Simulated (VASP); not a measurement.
The system is ZnS.

```
Zn S
1.0
     0.00000    2.70200    2.70200
     2.70200    0.00000    2.70200
     2.70200    2.70200    0.00000
Zn S
1 1
Direct
  0.25000 0.25000 0.25000
  0.00000 0.00000 0.00000
```

| Quantity | Value |
| --- | --- |
| Program | VASP 6.6.1 |
| Task | relaxation of cell and atoms |
| Functional | PBE |
| Potentials or basis | VASP PAW PBE potentials, release 64 (Zn, S) |
| Cutoff | 500 eV |
| k mesh | 10 × 10 × 10 |
| Occupations | gaussian, width 0.02 eV |
| Spin | no spin polarisation |

At the start: pressure 1.7 GPa; volume 19.73 Å³/atom.

Where does the relaxation end?

Over 3 steps the energy falls by 2.5 meV/atom and the volume is 20.20 Å³/atom (+2.4 %); space group F-43m (No. 216, to 0.1 Å) before and after.

Step by step:
| step | energy change (eV) | largest force (eV/Å) | pressure (GPa) | volume (Å³) |
| --- | --- | --- | --- | --- |
| 1 | 0.0000 | 0.0000 | 1.75 | 39.45 |
| 2 | -0.0046 | 0.0000 | -0.49 | 40.70 |
| 3 | -0.0050 | 0.0000 | 0.00 | 40.40 |

Final structure:
```xyz
2
Lattice="0.0000 2.7234 2.7234 2.7234 0.0000 2.7234 2.7234 2.7234 0.0000" Properties=species:S:1:pos:R:3 pbc="T T T"
Zn    1.3617    1.3617    1.3617
S     0.0000    0.0000    0.0000
```

Cost: the PBE cell relaxation behind this (2 atoms in its input) took 44 s on one MPI rank of Intel Xeon 8481C. Launch command: `mpirun -np 1 vasp_std > vasp.out`. The host was shared, so the time is rough.
